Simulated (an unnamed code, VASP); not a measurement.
**LiNbO3 in VASP and in the unnamed code**

INCAR

```
PREC     = Accurate       # precision mode
ENCUT    = 520            # plane-wave cutoff, eV
EDIFF    = 1E-7           # SCF threshold, eV
ISMEAR   = 0              # smearing method
SIGMA    = 0.02           # smearing width, eV
LREAL    = False          # projectors in reciprocal space
LASPH    = True           # aspherical terms in the spheres
NELM     = 80             # most SCF steps
ALGO     = Normal         # electronic algorithm
ISIF     = 2              # what is computed and relaxed
LWAVE    = False          # write WAVECAR
LCHARG   = False          # write CHGCAR
GGA      = PS             # functional
NBANDS   = 45             # bands
```

Contents of KPOINTS:

```
regular mesh
0
Gamma
  6 6 6
```

The input POSCAR:

```
LiNbO3
1.0
    2.5975988593      1.4997244007      4.7274726685
   -2.5975988593      1.4997244007      4.7274726685
    0.0000000000     -2.9994488014      4.7274726685
Li Nb O
2 2 6
Direct
    0.3567353743      0.3567353743      0.3567353743
    0.6432646257      0.6432646257      0.6432646257
    0.1444761263      0.1444761263      0.1444761263
    0.8555238737      0.8555238737      0.8555238737
    0.5610633376      0.9568814085      0.2156838006
    0.2156838006      0.5610633376      0.9568814085
    0.9568814085      0.2156838006      0.5610633376
    0.4389366624      0.0431185915      0.7843161994
    0.7843161994      0.4389366624      0.0431185915
    0.0431185915      0.7843161994      0.4389366624
```

Input for the unnamed code:

```yaml
crystal:
  lattice:
    - [2.5975988631, 1.4997244028, 4.727472672]
    - [-2.5975988631, 1.4997244028, 4.727472672]
    - [0.0, -2.9994488057, 4.727472672]
  atoms:
    - { symbol: Li, position: [0.356735372, 0.356735372, 0.356735372] }
    - { symbol: Li, position: [0.643264628, 0.643264628, 0.643264628] }
    - { symbol: Nb, position: [0.1444761267, 0.1444761267, 0.1444761267] }
    - { symbol: Nb, position: [0.8555238733, 0.8555238733, 0.8555238733] }
    - { symbol: O, position: [0.5610633382, 0.9568814104, 0.215683799] }
    - { symbol: O, position: [0.215683799, 0.5610633382, 0.9568814104] }
    - { symbol: O, position: [0.9568814104, 0.215683799, 0.5610633382] }
    - { symbol: O, position: [0.4389366618, 0.0431185896, 0.784316201] }
    - { symbol: O, position: [0.784316201, 0.4389366618, 0.0431185896] }
    - { symbol: O, position: [0.0431185896, 0.784316201, 0.4389366618] }
basis:
  ecutwfc: 420
kpoints:
  mp_grid: { grid: [6, 6, 6] }
  band_path: { path: [VBM, CBM], npoints: 2 }
hamiltonian:
  xc: pbesol
scf:
  occupations: { method: gaussian, width: 0.02 }
output:
  forces: true
  stress: true
  eigenvalues: true
```

Alike in both runs: task single point; functional PBEsol; k mesh 6 × 6 × 6; occupations gaussian, width 0.02 eV; no spin polarisation.

|  | VASP | unnamed code |
| --- | --- | --- |
| version | VASP 6.6.1 | unnamed code |
| potentials or method | VASP PAW PBE potentials, release 64 (Li_sv, Nb_sv, O), cutoff 520 eV | scalar-relativistic, plane waves, PAW |
| valence electrons in the cell | 68 | 68 |

The unnamed code gave:

| Quantity | Value |
| --- | --- |
| gap on the k mesh at the Fermi level (eV) | 3.98 |
| least direct gap on the mesh (eV) | 3.98 |
| rms of the force components (eV/Å) | 0.001 |

Estimate VASP's values.

gap on the k mesh at the Fermi level (eV): 3.96; least direct gap on the mesh (eV): 3.97; rms of the force components (eV/Å): 0.007.

VASP's potentials were made for PBE, not for PBEsol. Atom by atom the forces differ by 0.007 eV/Å (rms over components). The functional is the same, so the differences come from potentials, cutoffs and numerics.

Noted on VASP's run: the cutoff is short for stress, so the pressure is rough.

Run times:

|  | VASP | unnamed code |
| --- | --- | --- |
| wall time | not given | 11 s |
| run on | 1 core | 4 threads |
| processor | Intel Xeon Platinum 8259CL (Skylake/Cascade Lake) | Intel Xeon Platinum 8488C (Sapphire Rapids) |
| launch command | `mpirun -np 1 vasp_std > vasp.out` | `dft run input.yaml --threads 4 --pin off --max-ram 10240MiB --backend cpu --events-out ev --progress --plain --runs-dir out` |

Each run was timed once on a shared host, so it is rough. A time includes anything else that the run computed. The unnamed code was a development build. These times show the scale of the cost.
